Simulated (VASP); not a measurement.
# GaSiGeP in VASP: notebook

GaSiGeP is run at these levels: PBE+D3(BJ); tasks: single point.

Everything below comes from runs of VASP 6.6.1. Logs are shortened: lines on timing, memory, paths and dates and some standing lists are left out, and cuts for length are marked.

### 1 The cell of the first run

The cell holds a slab with vacuum, 4 atoms: a = 3.901 Å, b = 3.901 Å, c = 18.485 Å, α = 90.00°, β = 90.00°, γ = 120.00°.

### 2 Single point, PBE+D3(BJ) (layers slid over each other)

Contents of INCAR:

```
SYSTEM = GaSiGeP
ALGO     = Normal         ! electronic algorithm
DIPOL    = 0.5 0.5 0.395
EDIFF    = 1E-6           ! SCF threshold, eV
ENCUT    = 410            ! plane-wave cutoff, eV
GGA      = PE             ! functional
GGA_COMPAT= .FALSE.      
IDIPOL   = 3            
ISIF     = 2              ! what is computed and relaxed
ISMEAR   = 0              ! smearing method
IVDW     = 12             ! dispersion correction
LASPH    = .TRUE.         ! aspherical terms in the spheres
LCHARG   = .FALSE.        ! write CHGCAR
LDIPOL   = .TRUE.       
LREAL    = .FALSE.        ! projectors in reciprocal space
LWAVE    = .FALSE.        ! write WAVECAR
NBANDS   = 26             ! bands
NELM     = 120            ! most SCF steps
NELMDL   = -8           
PREC     = Accurate       ! precision mode
SIGMA    = 0.1            ! smearing width, eV
```

Contents of KPOINTS:

```
k-points
0
G
  9 9 1
  0 0 0
```

Contents of POSCAR:

```
GaSiGeP
1.0
    3.9009298307      0.0000000000      0.0000000000
   -1.9504649153      3.3783043318      0.0000000000
    0.0000000000      0.0000000000     18.4848148532
Ga P Si Ge
1 1 1 1
Direct
    0.3333333333      0.6666666667      0.2649096283
    0.6666666667      0.3333333333      0.2434430659
    0.3333333333      0.6666666667      0.5509827896
    0.6666666667      0.3333333333      0.5191723860
```

Potentials or basis: VASP PAW PBE potentials, release 64 (Ga_d, P, Si, Ge_d).

The run is started by

```console
cat potpaw_PBE.64/Ga_d/POTCAR potpaw_PBE.64/P/POTCAR potpaw_PBE.64/Si/POTCAR potpaw_PBE.64/Ge_d/POTCAR > POTCAR
mpirun -np 1 vasp_std > vasp.out
```

OUTCAR:

```text
SYSTEM = GaSiGeP
   EDIFF = 1E-6
   ENCUT = 410
   GGA = PE
   ISIF = 2
   ISMEAR = 0
   IVDW = 12
   LASPH = .TRUE.
   LREAL = .FALSE.
   NELM = 120
   NELMDL = -8
   PREC = Accurate
 IVDW          = 12

 ion  position               nearest neighbor table
   1  0.333  0.667  0.265-   2 2.29   2 2.29   2 2.29
   2  0.667  0.333  0.243-   1 2.29   1 2.29   1 2.29
   3  0.333  0.667  0.551-   4 2.33   4 2.33   4 2.33
   4  0.667  0.333  0.519-   3 2.33   3 2.33   3 2.33

  LATTYP: Found a hexagonal cell.
 ALAT       =     3.9009298307
 C/A-ratio  =     4.7385663561

  Lattice vectors:

 A1 = (   3.9009298307,   0.0000000000,   0.0000000000)
 A2 = (  -1.9504649153,   3.3783043318,   0.0000000000)
 A3 = (   0.0000000000,   0.0000000000,  18.4848148532)

Analysis of symmetry for initial positions (statically):
=====================================================================
 Subroutine PRICEL returns:
 Original cell was already a primitive cell.

 Routine SETGRP: Setting up the symmetry group for a
 hexagonal supercell.

 Subroutine GETGRP returns: Found  6 space group operations
 (whereof  6 operations were pure point group operations)
 out of a pool of 24 trial point group operations.

The static configuration has the point symmetry C_3v.

Analysis of symmetry for dynamics (positions and initial velocities):
=====================================================================
 Subroutine PRICEL returns:
 Original cell was already a primitive cell.

 Routine SETGRP: Setting up the symmetry group for a
 hexagonal supercell.

 Subroutine GETGRP returns: Found  6 space group operations
 (whereof  6 operations were pure point group operations)
 out of a pool of 24 trial point group operations.

The dynamic configuration has the point symmetry C_3v.

 Subroutine INISYM returns: Found  6 space group operations
 (whereof  6 operations are pure point group operations),
 and found     1 'primitive' translations

----------------------------------------------------------------------------------------

                                     Primitive cell

  volume of cell :     243.6027

  direct lattice vectors                    reciprocal lattice vectors
     3.900929831  0.000000000  0.000000000     0.256349138  0.148003244  0.000000000
    -1.950464915  3.378304332  0.000000000     0.000000000  0.296006488  0.000000000
     0.000000000  0.000000000 18.484814853     0.000000000  0.000000000  0.054098459

  length of vectors
     3.900929831  3.900929831 18.484814853     0.296006488  0.296006488  0.054098459

  position of ions in fractional coordinates (direct lattice)
     0.333333333  0.666666667  0.264909628
     0.666666667  0.333333333  0.243443066
     0.333333333  0.666666667  0.550982790
     0.666666667  0.333333333  0.519172386

  ion indices of the primitive-cell ions
   primitive index   ion index
                 1           1
                 2           2
                 3           3
                 4           4

----------------------------------------------------------------------------------------

 KPOINTS: k-points

Automatic generation of k-mesh.
 Grid dimensions read from file:
 generate k-points for:    9    9    1

 Generating k-lattice:

  Cartesian coordinates                     Fractional coordinates (reciprocal lattice)
     0.028483238  0.016444805  0.000000000     0.111111111  0.000000000  0.000000000
     0.000000000  0.032889610  0.000000000     0.000000000  0.111111111  0.000000000
     0.000000000  0.000000000  0.054098459     0.000000000  0.000000000  1.000000000

  Length of vectors
     0.032889610  0.032889610  0.054098459

  Shift w.r.t. Gamma in fractional coordinates (k-lattice)
     0.000000000  0.000000000  0.000000000

 Subroutine IBZKPT returns following result:
 ===========================================

 Found     12 irreducible k-points:

 Following reciprocal coordinates:
            Coordinates               Weight
  0.000000  0.000000  0.000000      1.000000
  0.111111  0.000000  0.000000      6.000000
  0.222222 -0.000000  0.000000      6.000000
  0.333333  0.000000  0.000000      6.000000
  0.444444 -0.000000  0.000000      6.000000
  0.111111  0.111111  0.000000      6.000000
  0.222222  0.111111  0.000000     12.000000
  0.333333  0.111111  0.000000     12.000000
  0.444444  0.111111  0.000000      6.000000
  0.222222  0.222222  0.000000      6.000000
  0.333333  0.222222  0.000000     12.000000
  0.333333  0.333333  0.000000      2.000000
   k-points           NKPTS =     12   k-points in BZ     NKDIM =     12   number of bands    NBANDS=     26
   number of dos      NEDOS =    301   number of ions     NIONS =      4
   total plane-waves  NPLWV =  98784
   dimension x,y,z NGX =    28 NGY =   28 NGZ =  126
   dimension x,y,z NGXF=    56 NGYF=   56 NGZF=  252
   ions per type =               1   1   1   1
   NGX,Y,Z   is equivalent  to a cutoff of  11.93, 11.93, 11.33 a.u.
   NGXF,Y,Z  is equivalent  to a cutoff of  23.87, 23.87, 22.66 a.u.
 SYSTEM =  GaSiGeP
   PREC   = accura    normal or accurate (medium, high low for compatibility)
   ISTART =      0    job   : 0-new  1-cont  2-samecut
   ICHARG =      2    charge: 1-file 2-atom 10-const
   ISPIN  =      1    spin polarized calculation?
   LNONCOLLINEAR =      F non collinear calculations
   LSORBIT =      F    spin-orbit coupling
   LASPH  =      T    aspherical Exc in radial PAW
   ENCUT  =  410.0 eV  30.13 Ry    5.49 a.u.   6.44  6.44 30.52*2*pi/ulx,y,z
   NELM   =    120;   NELMIN=  2; NELMDL= -8     # of ELM steps
   EDIFF  = 0.1E-05   stopping-criterion for ELM
   LREAL  =      F    real-space projection
   EDIFFG = 0.1E-04   stopping-criterion for IOM
   NSW    =      0    number of steps for IOM
   IBRION =     -1    ionic relax: 0-MD 1-quasi-New 2-CG
   NFREE  =      0    steps in history (QN), initial steepest desc. (CG)
   ISIF   =      2    stress and relaxation
   ISYM   =      2    0-nonsym 1-usesym 2-fastsym
   POTIM  = 0.5000    time-step for ionic-motion
   TEBEG  =    0.0;   TEEND  =   0.0 temperature during run
   PSTRESS=    0.0 pullay stress
   NELECT =      36.0000    total number of electrons
   NUPDOWN=      -1.0000    fix difference up-down
   EMIN   =  10.00;   EMAX   =-10.00  energy-range for DOS
   EFERMI =   0.00;   METHOD = LEGACY
   ISMEAR =     0;   SIGMA  =   0.10  broadening in eV -4-tet -1-fermi 0-gaus
   EFERMI_NEDOS =   21; number of points for ismear=-14 and -15
   IALGO  =     38    algorithm
   IMIX   =      4    mixing-type and parameters
     AMIX     =   0.40;   BMIX     =  1.00
     AMIX_MAG =   1.60;   BMIX_MAG =  1.00
  volume/ion in A,a.u.               =      60.90       410.98
  Fermi-wavevector in a.u.,A,eV,Ry     =   0.865529  1.635613 10.192676  0.749141
  Thomas-Fermi vector in A             =   1.983786
   LORBIT       =      0    0 simple, 1 ext, 2 COOP (PROOUT), +10 PAW based schemes
   GGA     = PE    functional components
   LHFCALC =     F    Hartree Fock is set to
   AEXX    =    0.0000 exact exchange contribution
   IVDW    =    12    specifies the selected vdW correction
   LEPSILON=     F    determine dielectric tensor
   LRPA    =     F    only Hartree local field effects (RPA)
 non-spin polarized calculation
 Gauss-broadening in eV      SIGMA  =   0.10
  energy-cutoff  :      410.00
  volume of cell :      243.60
 maximum number of plane-waves:      4639
 NGX is ok and might be reduce to    28
   NGX = 13   NGY = 13   NGZ = 61

 dipolmoment           0.000000      0.000000      0.000075 electrons x Angstroem

 number of electron      35.9999991 magnetization

 dipolmoment           0.000000      0.000000     -0.044756 electrons x Angstroem

 Free energy of the ion-electron system (eV)
  ---------------------------------------------------
  ext. energy  EPLUGINS =         0.00000000
  ---------------------------------------------------
  free energy    TOTEN  =       -17.03126760 eV

  energy without entropy =      -17.02852640  energy(sigma->0) =      -17.02989700

 E-fermi :  -1.4375     XC(G=0):  -4.4062

 val. band max:       -1.4502549866   @ k =   0.3333   0.3333   0.0000
 cond. band min:      -1.4247576141   @ k =   0.3333   0.3333   0.0000
 fundamental gap:      0.0254973725
 Fermi energy:        -1.4375063003

 k-point     1 :       0.0000    0.0000    0.0000
  band No.  band energies     occupation
      1     -25.8354      2.00000
      2     -25.8028      2.00000
      3     -25.8028      2.00000
      4     -25.7573      2.00000
      5     -25.7573      2.00000
      6     -16.5146      2.00000
[... 18 lines left out ...]
     25       2.8717      0.00000
     26       2.8717      0.00000

 k-point     2 :       0.1111    0.0000    0.0000
  band No.  band energies     occupation
      1     -25.8346      2.00000
      2     -25.8033      2.00000
      3     -25.8028      2.00000
      4     -25.7575      2.00000
      5     -25.7562      2.00000
      6     -16.5081      2.00000
[... 18 lines left out ...]
     25       2.8796      0.00000
     26       3.2842      0.00000

 k-point     3 :       0.2222   -0.0000    0.0000
  band No.  band energies     occupation
      1     -25.8326      2.00000
      2     -25.8046      2.00000
      3     -25.8028      2.00000
      4     -25.7578      2.00000
      5     -25.7533      2.00000
      6     -16.4941      2.00000
[... 224 lines left out ...]
 k-point    11 :       0.3333    0.2222    0.0000
  band No.  band energies     occupation
      1     -25.8280      2.00000
      2     -25.8066      2.00000
      3     -25.8037      2.00000
      4     -25.7559      2.00000
      5     -25.7494      2.00000
      6     -16.4597      2.00000
[... 18 lines left out ...]
     25       4.5526      0.00000
     26       5.3112      0.00000

 k-point    12 :       0.3333    0.3333    0.0000
  band No.  band energies     occupation
      1     -25.8275      2.00000
      2     -25.8065      2.00000
      3     -25.8042      2.00000
      4     -25.7545      2.00000
      5     -25.7505      2.00000
      6     -16.4500      2.00000
[... 18 lines left out ...]
     25       5.2227      0.00000
     26       5.2851      0.00000

------------------------ aborting loop because EDIFF is reached ----------------------------------------

 vacuum level on the upper side and lower side of the slab       (xc-potential included)        -0.389         0.153

 Edisp (eV)   -0.70547

 E8    (eV) :    -0.3091

  FORCE on cell =-STRESS in cart. coord.  units (eV):
  Direction    XX          YY          ZZ          XY          YZ          ZX
  --------------------------------------------------------------------------------------
  -------------------------------------------------------------------------------------
  Total      -0.25211    -0.25211    -0.53430    -0.00000     0.00000    -0.00000
  in kB      -1.65814    -1.65814    -3.51407    -0.00000     0.00000    -0.00000
  external pressure =       -2.28 kB  Pullay stress =        0.00 kB

 VOLUME and BASIS-vectors are now :
 -----------------------------------------------------------------------------
  energy-cutoff  :      410.00
  volume of cell :      243.60
      direct lattice vectors                 reciprocal lattice vectors
     3.900929831  0.000000000  0.000000000     0.256349138  0.148003244  0.000000000
    -1.950464915  3.378304332  0.000000000     0.000000000  0.296006488  0.000000000
     0.000000000  0.000000000 18.484814853     0.000000000  0.000000000  0.054098459

 POSITION                                       TOTAL-FORCE (eV/Angst)
 -----------------------------------------------------------------------------------
     -0.00000      2.25220      4.89681        -0.000000      0.000000      0.036176
      1.95046      1.12610      4.50000        -0.000000     -0.000000      0.048225
     -0.00000      2.25220     10.18481         0.000000     -0.000000      0.005604
      1.95046      1.12610      9.59681         0.000000     -0.000000     -0.090005
 -----------------------------------------------------------------------------------
    total drift:                               -0.000006      0.000002     -0.000568

  FREE ENERGIE OF THE ION-ELECTRON SYSTEM (eV)
  ---------------------------------------------------
  free  energy   TOTEN  =       -17.7367401267 eV

  energy  without entropy=      -17.7339989218  energy(sigma->0) =      -17.73536952

 vacuum level on the upper side and lower side of the slab         3.106         3.740
```

Run time: 2.3 min. Hardware: 1 thread of Intel Xeon 8481C, shared host; peak memory 0.35 GiB.

What came out:

* Free energy: -17.7367 eV
* Largest force: 0.090 eV/Å
* Band gap on the k mesh: 0.03 eV
* Dispersion energy per atom: -0.176 eV

Forces on the atoms (eV/Å):
```
Ga   0.000  0.000  0.036
P    0.000  0.000  0.048
Si   0.000  0.000  0.006
Ge   0.000  0.000 -0.090
```

Caveat: the cell differs from its parent crystal (layers slid over each other); semilocal functionals underestimate gaps, and a narrow one can read as zero.

### 3 Single point, PBE+D3(BJ)

Contents of INCAR:

```
ALGO = Normal
DIPOL = 0.5 0.5 0.384
EDIFF = 1E-6
ENCUT = 410
GGA = PE
GGA_COMPAT = F
IDIPOL = 3
ISIF = 2
ISMEAR = 0
IVDW = 12
LASPH = T
LCHARG = F
LDIPOL = T
LREAL = F
LWAVE = F
NBANDS = 26
NELM = 120
NELMDL = -8
PREC = Accurate
SIGMA = 0.1
```

Contents of KPOINTS:

```
k-points
0
Gamma
  9 9 1
```

POSCAR: that of step 2 with these lines changed.

```diff
@@ -10,3 +10,3 @@
     0.6666666667      0.3333333333      0.2434430659
-    0.3333333333      0.6666666667      0.5509827896
-    0.6666666667      0.3333333333      0.5191723860
+    0.0000000000      1.0000000000      0.5293434060
+    0.3333333333      0.6666666667      0.4975330023
```

Potentials or basis: VASP PAW PBE potentials, release 64 (Ga_d, P, Si, Ge_d).

The run is started by

```console
cat potpaw_PBE.64/Ga_d/POTCAR potpaw_PBE.64/P/POTCAR potpaw_PBE.64/Si/POTCAR potpaw_PBE.64/Ge_d/POTCAR > POTCAR
mpirun -np 1 vasp_std > vasp.out
```

It took 2 min on 1 thread of Intel Xeon 8481C, shared host; peak memory 0.35 GiB.

It converged, with:

```yaml
Free_energy: -17.7900 eV
Largest_force: 0.138 eV/Å
Band_gap_on_the_k_mesh: 0.09 eV
Dispersion_energy_per_atom: -0.184 eV
```

Forces on the atoms (eV/Å):
```
Ga   0.000  0.000  0.097
P    0.000  0.000  0.053
Si   0.000  0.000 -0.011
Ge   0.000  0.000 -0.138
```

Levels at points of the mesh, in eV from the valence-band top:
| k point | band 15 | band 16 | band 17 | band 18 | band 19 | band 20 | band 21 | band 22 |
| --- | --- | --- | --- | --- | --- | --- | --- | --- |
| (0.00, 0.00, 0.00) | -0.77 | -0.77 | -0.68 | -0.68 | 1.31 | 1.51 | 2.50 | 3.66 |

Caveat: semilocal functionals underestimate gaps, and a narrow one can read as zero.

(Continued in part 2 of 2.)
